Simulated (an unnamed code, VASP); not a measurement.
**ZrC in VASP and in the unnamed code**

File POSCAR:

```
ZrC
1.0
    0.0000000000      2.3650000000      2.3650000000
    2.3650000000      0.0000000000      2.3650000000
    2.3650000000      2.3650000000      0.0000000000
Zr C
1 1
Direct
    0.5000000000      0.5000000000      0.5000000000
    0.0000000000      0.0000000000      0.0000000000
```

INCAR.step1

```
SYSTEM = ZrC
PREC = Accurate
ENCUT = 580
ISMEAR = -1
SIGMA = 0.05
LREAL = .False.
LASPH = .True.
NELM = 120
NBANDS = 15
GGA = PE
ALGO = Normal
EDIFF = 1E-5
LWAVE = .True.
LCHARG = .False.
GGA_COMPAT = .False.
```

Contents of INCAR.step2:

```
SYSTEM = ZrC
PREC = Accurate
ENCUT = 580
EDIFF = 1E-8
ISMEAR = -1
SIGMA = 0.05
LREAL = .False.
LASPH = .True.
NELM = 120
ALGO = Normal
ISIF = 2
LWAVE = .False.
LCHARG = .False.
METAGGA = R2SCAN
LMIXTAU = .True.
LEFG = .True.
NBANDS = 15
ISTART = 1
GGA_COMPAT = .False.
```

KPOINTS

```
regular mesh
0
Gamma
  12 12 12
  0 0 0
```

Input for the unnamed code:

```yaml
crystal:
  lattice:
    - [0.0, 2.365, 2.365]
    - [2.365, 0.0, 2.365]
    - [2.365, 2.365, 0.0]
  atoms:
    - { symbol: Zr, position: [0.5, 0.5, 0.5] }
    - { symbol: C, position: [0.0, 0.0, 0.0] }
kpoints:
  mp_grid: { grid: [12, 12, 12] }
scf:
  occupations: { method: fermi_dirac, width: 0.05 }
hamiltonian:
  xc: r2scan
  pseudopotentials: { kind: paw }
output:
  forces: true
  stress: true
  populations: true
  efg: { quadrupole_moments_barn: { Zr: -0.176 }, contact_densities: true }
```

Alike in both runs: task electric field gradients; functional r2SCAN; k mesh 12 × 12 × 12; occupations fermi-dirac, width 0.05 eV; no spin polarisation.

```csv
,VASP,unnamed code
version,VASP 6.6.1,unnamed code
potentials or method,"VASP PAW PBE potentials, release 64 (Zr_sv, C)","plane-wave PAW, scalar-relativistic"
plane-wave cutoff (eV),580,500
valence electrons in the cell,16,16
```

|  | VASP | unnamed code | unnamed code less VASP |
| --- | --- | --- | --- |
| pressure (GPa) | -2.5 | -2.6 | -0.14 |

VASP's potentials were made for PBE, not for r2SCAN.

How long it took:

- unnamed code: 5.1 s of wall time on 1 thread of an Arm Neoverse V2, started by `dft run input.yaml --threads 1 --pin off --max-ram 3072MiB --backend cpu --events-out ev --progress --plain --runs-dir out`.

Each time is that of a single run on a shared host, so it is rough. A time includes anything else that the run computed. The unnamed code was a development build. These times show the scale of the cost.
